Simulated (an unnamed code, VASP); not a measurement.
**TaSi2: VASP beside the unnamed code**

The input INCAR:

```
ALGO = Normal
EDIFF = 1E-7
ENCUT = 520
GGA = PS
ISIF = 2
ISMEAR = 0
LASPH = T
LCHARG = T
LELF = T
LREAL = F
LVHAR = T
LWAVE = F
NBANDS = 38
NELM = 80
PREC = Accurate
SIGMA = 0.15
```

Contents of KPOINTS:

```
k-points
0
Gamma
  12 12 6
```

POSCAR

```
TaSi2
1.0
    4.6181605319      0.0000000000      0.0000000000
   -2.3090802659      3.9994443394      0.0000000000
    0.0000000000      0.0000000000      6.5561430408
Ta Si
3 6
Direct
    0.5000000000      0.0000000000      0.0000000000
    0.5000000000      0.5000000000      0.6666666667
    0.0000000000      0.5000000000      0.3333333333
    0.1592827538      0.3185655077      0.0000000000
    0.8407172462      0.1592827538      0.6666666667
    0.6814344923      0.8407172462      0.3333333333
    0.8407172462      0.6814344923      0.0000000000
    0.1592827538      0.8407172462      0.6666666667
    0.3185655077      0.1592827538      0.3333333333
```

Input for the unnamed code:

```yaml
crystal:
  lattice:
    - [4.6181605319, 0.0, 0.0]
    - [-2.3090802659, 3.9994443394, 0.0]
    - [0.0, 0.0, 6.5561430408]
  atoms:
    - { symbol: Ta, position: [0.5, 0.0, 0.0] }
    - { symbol: Ta, position: [0.5, 0.5, 0.6666666667] }
    - { symbol: Ta, position: [0.0, 0.5, 0.3333333333] }
    - { symbol: Si, position: [0.1592827538, 0.3185655077, 0.0] }
    - { symbol: Si, position: [0.8407172462, 0.1592827538, 0.6666666667] }
    - { symbol: Si, position: [0.6814344923, 0.8407172462, 0.3333333333] }
    - { symbol: Si, position: [0.8407172462, 0.6814344923, 0.0] }
    - { symbol: Si, position: [0.1592827538, 0.8407172462, 0.6666666667] }
    - { symbol: Si, position: [0.3185655077, 0.1592827538, 0.3333333333] }
basis:
  ecutwfc: 420
kpoints:
  mp_grid: { grid: [12, 12, 6] }
hamiltonian:
  xc: pbesol
scf:
  occupations: { method: gaussian, width: 0.15 }
output:
  forces: true
  stress: true
  eigenvalues: true
```

Change from the starting cell: strain -0.030 along x and y, +0.000 along z, atoms carried along.

Alike in both runs: task single point; functional PBEsol; k mesh 12 × 12 × 6; occupations gaussian, width 0.15 eV; no spin polarisation.

|  | VASP | unnamed code |
| --- | --- | --- |
| version | VASP 6.6.1 | unnamed code |
| potentials or method | VASP PAW PBE potentials, release 64 (Ta_pv, Si) | scalar-relativistic, plane waves, PAW |
| plane-wave cutoff (eV) | 520 | 420 |
| valence electrons in the cell | 57 | 63 |

```tsv
	VASP	unnamed code	unnamed code less VASP
gap on the k mesh at the Fermi level (eV)	none	none	-
pressure (GPa)	13.6	13.1	-0.45
traceless stress, the component that is largest in VASP (GPa)	-6.41	-6.46	-0.051
rms of the force components (eV/Å)	0.066	0.067	+0.0007
```

VASP's potentials were made for PBE, not for PBEsol. Atom by atom the forces differ by 0.001 eV/Å (rms over components). A gap of «none» marks a metal or a gap that the smearing closes. VASP's potentials hold 57 valence electrons a cell and the unnamed code's 63, so a difference there can come from the potentials and not from the codes.

Spin-orbit coupling is off throughout.

Time and hardware:

|  | VASP | unnamed code |
| --- | --- | --- |
| wall time | not given | 17 s |
| run on | 1 core | 2 threads |
| processor | Intel Xeon 8259CL | Arm Neoverse V2 |
| launch command | `mpirun -np 1 vasp_std > vasp.out` | `dft run input.yaml --threads 2 --pin off --max-ram 5120MiB --backend cpu --events-out ev --progress --plain --runs-dir out` |

Each time is that of a single run on a shared host, so it is rough. A run may also have computed things that aren't shown. The unnamed code was a development build.
